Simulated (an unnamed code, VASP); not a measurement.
# Sn in VASP and in the unnamed code

```xyz
4
Lattice="-1.7265 1.7755 -2.3383 -1.7265 -1.7755 2.3383 -1.1510 9.4696 6.2356" Properties=species:S:1:pos:R:3 pbc="T T T"
Sn    0.0000    9.3216    4.0921
Sn   -1.7265    0.4439    1.7538
Sn   -1.7265    3.9950    1.7538
Sn   -1.7265    7.5461    1.7538
```

Alike in both runs: task single point; functional LDA; k mesh 16 × 16 × 4; occupations gaussian, width 0.15 eV; no spin polarisation.

```csv
,VASP,unnamed code
version,VASP 6.6.1,unnamed code
potentials or method,"VASP PAW LDA potentials, release 64 (Sn_d)","scalar-relativistic, plane waves, PAW"
plane-wave cutoff (eV),520,420
valence electrons in the cell,56,56
```

VASP gave:

| Quantity | Value |
| --- | --- |
| gap on the k mesh at the Fermi level (eV) | none |
| pressure (GPa) | -4.7 |
| traceless stress, the component that is largest in VASP (GPa) | 0.45 |
| rms of the force components (eV/Å) | 0.102 |

Q: Estimate the unnamed code's values.

A: gap on the k mesh at the Fermi level (eV): none; pressure (GPa): -4.7; traceless stress, the component that is largest in VASP (GPa): 0.44; rms of the force components (eV/Å): 0.101.

LDA's correlation is that of Perdew and Zunger in VASP and of Perdew and Wang (1992) in the unnamed code. Atom by atom the forces differ by 0.001 eV/Å (rms over components). A gap of «none» marks a metal or a gap that the smearing closes.

Time and hardware:

- unnamed code: 47 s of wall time on 2 threads of an Intel Xeon at 2.7 GHz, started by `dft run input.yaml --threads 2 --pin off --max-ram 5120MiB --backend cpu --events-out ev --progress --plain --runs-dir out`.

Each run was timed once on a host shared with other jobs, which can slow it. A run may also have computed things that aren't shown. The unnamed code was a development build. These times show the scale of the cost.
